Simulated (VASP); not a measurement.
Hf3C2:

```
Hf C
1.0
     1.61278    0.93114    7.78595
    -1.61278    0.93114    7.78595
     0.00000   -1.86228    7.78595
Hf C
3 2
Direct
  0.77898 0.77898 0.77898
  0.22102 0.22102 0.22102
  0.00000 0.00000 0.00000
  0.61113 0.61113 0.61113
  0.38887 0.38887 0.38887
```

| Property | Result |
| --- | --- |
| Program | VASP 6.6.1 |
| Task | relaxation of cell and atoms |
| Functional | PBEsol |
| Potentials or basis | VASP PAW PBE potentials, release 64 (Hf_pv, C) |
| Cutoff | 600 eV |
| k mesh | 6 × 6 × 6 |
| Occupations | gaussian, width 0.1 eV |
| Spin | no spin polarisation |

At the start: pressure 3.8 GPa; volume 14.03 Å³/atom.

Question: How do energy, volume and symmetry change on relaxing?

Answer: Over 8 steps the energy falls by 56.1 meV/atom and the volume is 14.56 Å³/atom (+3.8 %); space group R-3m (No. 166, to 0.1 Å) before and after.

The path:
```csv
step,energy change (eV),largest force (eV/Å),pressure (GPa),volume (Å³)
1,0.0000,1.6765,3.84,70.15
2,-0.2614,0.3665,-3.08,73.63
3,-0.2618,0.4218,-2.84,73.48
4,-0.2449,0.4688,5.20,71.21
5,-0.2763,0.1523,0.30,72.55
6,-0.2793,0.0926,0.12,72.68
7,-0.2799,0.0525,0.00,72.77
8,-0.2806,0.0101,0.00,72.82
```

Final structure:
```yaml
crystal:
  lattice:
    - [1.63203, 0.94225, 7.89268]
    - [-1.63203, 0.94225, 7.89268]
    - [0.00000, -1.88451, 7.89268]
  atoms:
    - { symbol: Hf, position: [0.77459, 0.77459, 0.77459] }
    - { symbol: Hf, position: [0.22541, 0.22541, 0.22541] }
    - { symbol: Hf, position: [0.00000, 0.00000, 0.00000] }
    - { symbol: C, position: [0.60882, 0.60882, 0.60882] }
    - { symbol: C, position: [0.39118, 0.39118, 0.39118] }
```

Caveat: the k points lie up to 0.37 Å⁻¹ apart in the final cell, too coarse for converged energies and pressures of a metal; the PAW data sets were made with another functional, which shifts forces and pressure a little.

The PBEsol cell relaxation behind this (5 atoms in its input) needed 13 min (wall time) on one MPI rank of Intel Xeon 6975P-C (Granite Rapids). The command was `mpirun -np 1 vasp_std > vasp.out`. The host was shared with other jobs.
